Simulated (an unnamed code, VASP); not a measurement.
**Ba2SiIr3: VASP beside the unnamed code**

```
CELL_PARAMETERS angstrom
6.18702 0.00000 0.00000
-3.09351 5.35812 0.00000
0.00000 0.00000 3.87150
ATOMIC_POSITIONS crystal
Ba 0.33333 0.66667 0.00000
Ba 0.66667 0.33333 0.00000
Si 0.00000 0.00000 0.00000
Ir 0.50000 0.00000 0.50000
Ir 0.50000 0.50000 0.50000
Ir 0.00000 0.50000 0.50000
```

Alike in both runs: task relaxation of cell and atoms; functional PBE; k mesh 3 × 3 × 4; occupations gaussian, width 0.1 eV; no spin polarisation.

|  | VASP | unnamed code |
| --- | --- | --- |
| version | VASP 6.6.1 | unnamed code |
| potentials or method | VASP PAW PBE potentials, release 64 (Ba_sv, Si, Ir) | scalar-relativistic, plane waves, PAW |
| plane-wave cutoff (eV) | 600 | 420 |
| valence electrons in the cell | 51 | 75 |

```csv
,VASP,unnamed code,unnamed code less VASP
"gap on the k mesh at the Fermi level, each at its own relaxed structure (eV)",none,none,-
relaxed volume (Å³/atom),24.95,24.51,-0.440
relaxed length of the cell vector where the two differ most in proportion (Å),5.848,5.784,-0.0636
```

A gap of «none» marks a metal or a gap that the smearing closes. VASP's potentials hold 51 valence electrons a cell and the unnamed code's 75, so a difference there can come from the potentials and not from the codes.

The k mesh is coarse, so the values compare programs but aren't converged. Neither program's run includes spin-orbit coupling. Noted on VASP's run: the volume moved by over 15 %.

Time and hardware:

|  | VASP | unnamed code |
| --- | --- | --- |
| wall time | not given | 95 s |
| run on | 1 core | 1 thread |
| processor | Intel Xeon Platinum 8259CL (Skylake/Cascade Lake) | Arm Neoverse V1 |
| launch command | `mpirun -np 1 vasp_std > vasp.out` | `dft run input.yaml --threads 1 --pin off --max-ram 2560MiB --backend cpu --events-out ev --progress --plain --runs-dir out` |

Each run was timed once on a host shared with other jobs, which can slow it. The unnamed code's time covers its whole relaxation, of 17 steps. The unnamed code was a development build. These times show the scale of the cost.
